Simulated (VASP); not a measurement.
# Ni (Fm-3m) in VASP: further runs, part 2 of 3

VASP 6.6.1. Earlier steps stand in the parts before.

## (3) Relaxation of cell and atoms, RPBE

This run uses another cell than the first one, of 10.94 Å³/atom, 0.980 times its volume.

File INCAR:

```
SYSTEM = Ni
PREC = Accurate ; ENCUT = 600
EDIFF = 1E-6 ; ISMEAR = -1
SIGMA = 0.1 ; LREAL = .False.
LASPH = .True. ; NELM = 80
ALGO = Normal ; ISIF = 3
LWAVE = .False. ; LCHARG = .False.
GGA = RP ; IBRION = 2
NSW = 80 ; EDIFFG = -0.01
```

File KPOINTS:

```
regular mesh
0
Gamma
  15 15 15
  0 0 0
```

File POSCAR:

```
Ni
1.0
    0.0000000000      1.7619400000      1.7619400000
    1.7619400000      0.0000000000      1.7619400000
    1.7619400000      1.7619400000      0.0000000000
Ni
1
Direct
    0.0000000000      0.0000000000      0.0000000000
```

Potentials or basis: VASP PAW PBE potentials, release 64 (Ni).

Started as:

```console
> cat potpaw_PBE.64/Ni/POTCAR > POTCAR
> mpirun -np 1 vasp_std > vasp.out
```

OUTCAR:

```text
SYSTEM = Ni
   PREC = Accurate
   ENCUT = 600
   EDIFF = 1E-6
   ISMEAR = -1
   LREAL = .False.
   LASPH = .True.
   NELM = 80
   ISIF = 3
   GGA = RP
   IBRION = 2
   NSW = 80
   EDIFFG = -0.01

 ion  position               nearest neighbor table
   1  0.000  0.000  0.000-

  LATTYP: Found a face centered cubic cell.
 ALAT       =     3.5238800000

  Lattice vectors:

 A1 = (   0.0000000000,   1.7619400000,   1.7619400000)
 A2 = (   1.7619400000,   0.0000000000,   1.7619400000)
 A3 = (   1.7619400000,   1.7619400000,   0.0000000000)

Analysis of symmetry for initial positions (statically):
=====================================================================
 Subroutine PRICEL returns:
 Original cell was already a primitive cell.

 Routine SETGRP: Setting up the symmetry group for a
 face centered cubic supercell.

 Subroutine GETGRP returns: Found 48 space group operations
 (whereof 48 operations were pure point group operations)
 out of a pool of 48 trial point group operations.

The static configuration has the point symmetry O_h .

Analysis of symmetry for dynamics (positions and initial velocities):
=====================================================================
 Subroutine PRICEL returns:
 Original cell was already a primitive cell.

 Routine SETGRP: Setting up the symmetry group for a
 face centered cubic supercell.

 Subroutine GETGRP returns: Found 48 space group operations
 (whereof 48 operations were pure point group operations)
 out of a pool of 48 trial point group operations.

The dynamic configuration has the point symmetry O_h .

 Subroutine INISYM returns: Found 48 space group operations
 (whereof 48 operations are pure point group operations),
 and found     1 'primitive' translations

----------------------------------------------------------------------------------------

                                     Primitive cell

  volume of cell :      10.9396

  direct lattice vectors                    reciprocal lattice vectors
     0.000000000  1.761940000  1.761940000    -0.283778108  0.283778108  0.283778108
     1.761940000  0.000000000  1.761940000     0.283778108 -0.283778108  0.283778108
     1.761940000  1.761940000  0.000000000     0.283778108  0.283778108 -0.283778108

  length of vectors
     2.491759444  2.491759444  2.491759444     0.491518102  0.491518102  0.491518102

  position of ions in fractional coordinates (direct lattice)
     0.000000000  0.000000000  0.000000000

  ion indices of the primitive-cell ions
   primitive index   ion index
                 1           1

----------------------------------------------------------------------------------------

 KPOINTS: regular mesh

Automatic generation of k-mesh.
 Grid dimensions read from file:
 generate k-points for:   15   15   15

 Generating k-lattice:

  Cartesian coordinates                     Fractional coordinates (reciprocal lattice)
    -0.018918541  0.018918541  0.018918541     0.066666667  0.000000000  0.000000000
     0.018918541 -0.018918541  0.018918541     0.000000000  0.066666667  0.000000000
     0.018918541  0.018918541 -0.018918541     0.000000000  0.000000000  0.066666667

  Length of vectors
     0.032767873  0.032767873  0.032767873

[... 40 lines left out ...]
   ions per type =               1
   NGX,Y,Z   is equivalent  to a cutoff of  13.34, 13.34, 13.34 a.u.
   NGXF,Y,Z  is equivalent  to a cutoff of  26.69, 26.69, 26.69 a.u.
 SYSTEM =  Ni
   PREC   = accura    normal or accurate (medium, high low for compatibility)
   ISTART =      0    job   : 0-new  1-cont  2-samecut
   ICHARG =      2    charge: 1-file 2-atom 10-const
   ISPIN  =      1    spin polarized calculation?
   LNONCOLLINEAR =      F non collinear calculations
   LSORBIT =      F    spin-orbit coupling
   LASPH  =      T    aspherical Exc in radial PAW
   ENCUT  =  600.0 eV  44.10 Ry    6.64 a.u.   4.98  4.98  4.98*2*pi/ulx,y,z
   NELM   =     80;   NELMIN=  2; NELMDL= -5     # of ELM steps
   EDIFF  = 0.1E-05   stopping-criterion for ELM
   LREAL  =      F    real-space projection
   EDIFFG = -.1E-01   stopping-criterion for IOM
   NSW    =     80    number of steps for IOM
   IBRION =      2    ionic relax: 0-MD 1-quasi-New 2-CG
   NFREE  =      1    steps in history (QN), initial steepest desc. (CG)
   ISIF   =      3    stress and relaxation
   ISYM   =      2    0-nonsym 1-usesym 2-fastsym
   POTIM  = 0.5000    time-step for ionic-motion
   TEBEG  =    0.0;   TEEND  =   0.0 temperature during run
   PSTRESS=    0.0 pullay stress
   NELECT =      10.0000    total number of electrons
   NUPDOWN=      -1.0000    fix difference up-down
   EMIN   =  10.00;   EMAX   =-10.00  energy-range for DOS
   EFERMI =   0.00;   METHOD = LEGACY
   ISMEAR =    -1;   SIGMA  =   0.10  broadening in eV -4-tet -1-fermi 0-gaus
   EFERMI_NEDOS =   21; number of points for ismear=-14 and -15
   IALGO  =     38    algorithm
   IMIX   =      4    mixing-type and parameters
     AMIX     =   0.40;   BMIX     =  1.00
     AMIX_MAG =   1.60;   BMIX_MAG =  1.00
  volume/ion in A,a.u.               =      10.94        73.82
  Fermi-wavevector in a.u.,A,eV,Ry     =   1.588816  3.002428 34.345698  2.524338
  Thomas-Fermi vector in A             =   2.687762
   LORBIT       =      0    0 simple, 1 ext, 2 COOP (PROOUT), +10 PAW based schemes
   GGA     = RP    functional components
   LHFCALC =     F    Hartree Fock is set to
   AEXX    =    0.0000 exact exchange contribution
   IVDW    =     0    specifies the selected vdW correction
   LEPSILON=     F    determine dielectric tensor
   LRPA    =     F    only Hartree local field effects (RPA)
 conjugate gradient relaxation of ions
 non-spin polarized calculation
  energy-cutoff  :      600.00
  volume of cell :       10.94
 maximum number of plane-waves:       375
   NGX =  9   NGY =  9   NGZ =  9

--------------------------------------- Ionic step        1  -------------------------------------------

 number of electron      10.0000010 magnetization

 Free energy of the ion-electron system (eV)
  ---------------------------------------------------
  ext. energy  EPLUGINS =         0.00000000
  ---------------------------------------------------
  free energy    TOTEN  =        -4.94039133 eV

  energy without entropy =       -4.85409820  energy(sigma->0) =       -4.89724476

------------------------ aborting loop because EDIFF is reached ----------------------------------------

  FORCE on cell =-STRESS in cart. coord.  units (eV):
  Direction    XX          YY          ZZ          XY          YZ          ZX
  --------------------------------------------------------------------------------------
  -------------------------------------------------------------------------------------
  Total        0.2762889      0.2762889      0.2762889      0.0000000      0.0000000      0.0000000
  in kB       40.4641668     40.4641668     40.4641668      0.0000000      0.0000000      0.0000000
  external PRESSURE =      40.4641668 kB  Pullay stress =       0.0000000 kB
[... 57 lines left out ...]
--------------------------------------- Ionic step        3  -------------------------------------------

 number of electron      10.0000008 magnetization

 Free energy of the ion-electron system (eV)
  ---------------------------------------------------
  ext. energy  EPLUGINS =         0.00000000
  ---------------------------------------------------
  free energy    TOTEN  =        -4.94329024 eV

  energy without entropy =       -4.85538801  energy(sigma->0) =       -4.89933912

 E-fermi :   8.9862     XC(G=0): -12.9718

 val. band max:        8.9807973653   @ k =   0.4667   0.2000   0.0000
 cond. band min:       8.9875984339   @ k =  -0.3333   0.4000   0.2000
 fundamental gap:      0.0068010686
 Fermi energy:         8.9861804233

 k-point     1 :       0.0000    0.0000    0.0000
  band No.  band energies     occupation
      1       0.3133      2.00000
      2       7.1893      2.00000
      3       7.1893      2.00000
      4       7.1893      2.00000
      5       8.2331      1.99893
      6       8.2331      1.99893
      7      32.5054      0.00000
      8      36.3088      0.00000
      9      36.3088      0.00000
[... 265 lines left out ...]
 k-point    24 :       0.2000    0.1333    0.0000
  band No.  band energies     occupation
      1       1.7892      2.00000
      2       6.7221      2.00000
      3       7.5220      2.00000
      4       7.5581      2.00000
      5       7.9028      1.99996
      6       8.4061      1.99397
      7      28.5483      0.00000
      8      31.0803      0.00000
      9      31.5051      0.00000

 [... further k-points ...]

------------------------ aborting loop because EDIFF is reached ----------------------------------------

  FORCE on cell =-STRESS in cart. coord.  units (eV):
  Direction    XX          YY          ZZ          XY          YZ          ZX
  --------------------------------------------------------------------------------------
  -------------------------------------------------------------------------------------
  Total        0.0012709      0.0012709      0.0012709      0.0000000      0.0000000      0.0000000
  in kB        0.1822030      0.1822030      0.1822030      0.0000000      0.0000000      0.0000000
  external PRESSURE =       0.1822030 kB  Pullay stress =       0.0000000 kB
[... 16 lines left out ...]
  FREE ENERGIE OF THE ION-ELECTRON SYSTEM (eV)
  ---------------------------------------------------
  free  energy   TOTEN  =        -4.9432902363 eV

  energy  without entropy=       -4.8553880100  energy(sigma->0) =       -4.89933912

 reached required accuracy - stopping structural energy minimisation
```

Run time: 12 s. Hardware: 1 thread of Intel Xeon 6975P-C (Granite Rapids), shared host; peak memory 0.14 GiB.

What came out:

* Free energy: -4.9433 eV
* Relaxed volume: 11.18 Å³/atom
* Relaxed cell: a = 2.510 Å, b = 2.510 Å, c = 2.510 Å, α = 60.00°, β = 60.00°, γ = 60.00°
* Space group after relaxing (to 0.05 Å): Fm-3m (No. 225)
* Energy gained by relaxing: 2.9 meV/atom
* Ionic steps: 3
* Pressure after relaxing: 0.0 GPa
* Band gap on the k mesh: zero (band 5 reaches 9.10 eV, above the bottom of band 6 at 8.19 eV)

Step by step:
| step | energy change (eV) | largest force (eV/Å) | pressure (GPa) | volume (Å³) |
| --- | --- | --- | --- | --- |
| 1 | 0.0000 | 0.0000 | 4.05 | 10.94 |
| 2 | -0.0008 | 0.0000 | -3.11 | 11.38 |
| 3 | -0.0029 | 0.0000 | 0.02 | 11.18 |

Final structure:
```
CELL_PARAMETERS angstrom
0.00000 1.77453 1.77453
1.77453 0.00000 1.77453
1.77453 1.77453 0.00000
ATOMIC_POSITIONS crystal
Ni 0.00000 0.00000 0.00000
```

Levels at points of the mesh, in eV from the Fermi level:
```tsv
k point	band 2	band 3	band 4	band 5	band 6	band 7	band 8	band 9
(0.00, 0.00, 0.00)	-1.80	-1.80	-1.80	-0.75	-0.75	23.52	27.32	27.32
```

Caveat: the PAW data sets were made with another functional, which shifts forces and pressure a little; the run has no spin polarisation. Zero-point motion and thermal expansion aren't in these numbers.

## (4) Single point, RPBE (volume scaled by 0.88)

File INCAR:

```
SYSTEM = Ni
  PREC = Accurate
  ENCUT = 520
  EDIFF = 1E-6
  ISMEAR = -1
  SIGMA = 0.1
  LREAL = .FALSE.
  LASPH = .TRUE.
  NELM = 60
  ALGO = Normal
  ISIF = 2
  LWAVE = .FALSE.
  LCHARG = .TRUE.
  GGA = RP
  LELF = .TRUE.
  LVHAR = .TRUE.
  NBANDS = 11
```

File KPOINTS:

```
Automatic mesh
0
G
  25 25 25
  0 0 0
```

File POSCAR:

```
Ni
1.0
    0.0000000000      1.7000853616      1.7000853616
    1.7000853616      0.0000000000      1.7000853616
    1.7000853616      1.7000853616      0.0000000000
Ni
1
Direct
    0.0000000000      0.0000000000      0.0000000000
```

Started as:

```console
> cat potpaw_PBE.64/Ni/POTCAR > POTCAR
> mpirun -np 1 vasp_std > vasp.out
```

Run time: 17 s. Hardware: 1 thread of Intel Xeon 6975P-C (Granite Rapids), shared host; peak memory 0.16 GiB.

The run converged. Its results:

| Property | Result |
| --- | --- |
| Free energy | -4.8258 eV |
| Pressure | 31.6 GPa |
| Band gap on the k mesh | zero (band 5 reaches 11.06 eV, above the bottom of band 6 at 9.94 eV) |

Levels at points of the mesh, in eV from the Fermi level:
| k point | band 2 | band 3 | band 4 | band 5 | band 6 | band 7 | band 8 | band 9 |
| --- | --- | --- | --- | --- | --- | --- | --- | --- |
| (0.00, 0.00, 0.00) | -2.16 | -2.16 | -2.16 | -0.90 | -0.90 | 24.61 | 29.41 | 29.41 |

Caveat: the cell differs from its parent crystal (volume scaled by 0.88); the PAW data sets were made with another functional, which shifts forces and pressure a little; the run has no spin polarisation. Spin polarisation is off, so any magnetic state and its effect on volume and gap are missing.

## (5) Single point, RPBE (volume scaled by 0.92)

File INCAR:

```
SYSTEM = Ni
ALGO = Normal
EDIFF = 1E-7
ENCUT = 520
GGA = RP
ISIF = 2
ISMEAR = -1
LASPH = .TRUE.
LCHARG = .FALSE.
LREAL = .FALSE.
LWAVE = .FALSE.
NBANDS = 11
NELM = 100
PREC = Accurate
SIGMA = 0.1
```

File KPOINTS:

```
k-points
0
G
  25 25 25
  0 0 0
```

File POSCAR:

```
Ni
1.0
    0.0000000000      1.7254635115      1.7254635115
    1.7254635115      0.0000000000      1.7254635115
    1.7254635115      1.7254635115      0.0000000000
Ni
1
Direct
    0.0000000000      0.0000000000      0.0000000000
```

Started as:

```console
> cat potpaw_PBE.64/Ni/POTCAR > POTCAR
> mpirun -np 1 vasp_std > vasp.out
```

Wall time 18 s (1 thread of Intel Xeon 6975P-C (Granite Rapids), shared host); peak memory 0.16 GiB.

It converged, with:

| Item | Value |
| --- | --- |
| Free energy | -4.8950 eV |
| Pressure | 18.6 GPa |
| Band gap on the k mesh | zero (band 5 reaches 10.36 eV, above the bottom of band 6 at 9.31 eV) |

Levels at points of the mesh, in eV from the Fermi level:
```csv
k point,band 2,band 3,band 4,band 5,band 6,band 7,band 8,band 9
"(0.00, 0.00, 0.00)",-2.03,-2.03,-2.03,-0.84,-0.84,24.24,28.69,28.69
```

Caveat: the cell differs from its parent crystal (volume scaled by 0.92); the PAW data sets were made with another functional, which shifts forces and pressure a little; the run has no spin polarisation.

[end of part 2 of 3]
